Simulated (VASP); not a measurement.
Set up this calculation in VASP 6.6.1, as the native input.

```
Task                   : single point
Functional             : PBE
Dispersion             : D4
Potentials or basis    : VASP PAW PBE potentials, release 64 (B, As)
Cutoff                 : 420 eV
k mesh                 : 12 × 12 × 1
Occupations            : gaussian, width 0.04 eV
Spin                   : no spin polarisation
Dipole correction      : yes
Further INCAR settings : ALGO = Normal; EDIFF = 1e-06; NBANDS = 11; NELMDL = -8
```

The structure of BAs lies in POSCAR:

```
BAs
1.0
    3.3449295394      0.0000000000      0.0000000000
   -1.6724647697      2.8967939550      0.0000000000
    0.0000000000      0.0000000000     21.3200000000
B As
1 1
Direct
    0.3333333333      0.6666666667      0.6485719938
    0.0000000000      0.0000000000      0.6454860882
```

The input as run:

INCAR

```
PREC = Accurate
ENCUT = 420
EDIFF = 1E-6
ISMEAR = 0
SIGMA = 0.04
LREAL = False
LASPH = True
NELM = 120
ALGO = Normal
ISIF = 2
LWAVE = False
LCHARG = False
LDIPOL = True
IDIPOL = 3
DIPOL = 0.5 0.5 0.647
GGA = PE
IVDW = 13
NBANDS = 11
GGA_COMPAT = False
NELMDL = -8
```

KPOINTS

```
regular mesh
0
Gamma
  12 12 1
```

Potentials or basis: VASP PAW PBE potentials, release 64 (B, As).

Command:

```sh
$ cat potpaw_PBE.64/B/POTCAR potpaw_PBE.64/As/POTCAR > POTCAR
$ mpirun -np 1 vasp_std > vasp.out
```

Results of the run:

```
Largest force              : 0.070 eV/Å
Band gap on the k mesh     : 0.73 eV
Dispersion energy per atom : -0.164 eV
```

Caveat: semilocal functionals underestimate gaps, and a narrow one can read as zero.

Run time: 79 s on 1 thread of Intel Xeon 8481C, with other jobs on the host, peak memory 0.27 GiB.
